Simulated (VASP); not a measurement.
A run of VASP 6.6.1:

File POSCAR:

```
Nb
1.0
    2.8679417328      0.0000000000      0.0000000000
   -0.9559805776      2.7039213964      0.0000000000
    0.0000000000      0.0000000000     20.6833000000
Nb
3
Direct
    0.0000000000      0.0000000000      0.3867847675
    0.5000000000      0.5000000000      0.5000000000
    0.0000000000      0.0000000000      0.6132152325
```

File INCAR.step1:

```
ALGO = Normal
DIPOL = 0.5 0.5 0.500
EDIFF = 1E-6
ENCUT = 520
GGA = PE
IDIPOL = 3
ISIF = 2
ISMEAR = -1
LASPH = T
LCHARG = T
LDIPOL = T
LMAXMIX = 4
LREAL = F
LWAVE = F
NBANDS = 26
NELM = 80
PREC = Accurate
SIGMA = 0.08
```

The input KPOINTS.step1:

```
k-points
0
Gamma
  13 13 1
```

File INCAR.step2:

```
ALGO = Normal
DIPOL = 0.5 0.5 0.500
EDIFF = 1E-6
ENCUT = 520
GGA = PE
ICHARG = 11
IDIPOL = 3
ISIF = 2
ISMEAR = -5
LASPH = T
LCHARG = F
LDIPOL = T
LMAXMIX = 4
LORBIT = 11
LREAL = F
LWAVE = F
NBANDS = 26
NEDOS = 1001
NELM = 80
PREC = Accurate
SIGMA = 0.08
```

Contents of KPOINTS.step2:

```
k-points
0
Gamma
  20 20 1
```

Potentials or basis: VASP PAW PBE potentials, release 64 (Nb_sv).

Launch:

```sh
$ cat potpaw_PBE.64/Nb_sv/POTCAR > POTCAR
$ cp INCAR.step1 INCAR
$ cp KPOINTS.step1 KPOINTS
$ mpirun -np 1 vasp_std > vasp.out
$ cp INCAR.step2 INCAR
$ cp KPOINTS.step2 KPOINTS
$ mpirun -np 1 vasp_std > vasp.out
```

Hardware: 1 thread of Intel(R) Xeon(R) 6975P-C (Granite Rapids), with other jobs on the host.

Question: How long does it take, and how much memory?

Answer: It took 6.1 min on 1 thread of Intel(R) Xeon(R) 6975P-C (Granite Rapids), with other jobs on the host, peak memory 0.5 GiB. Counts: k points 111.
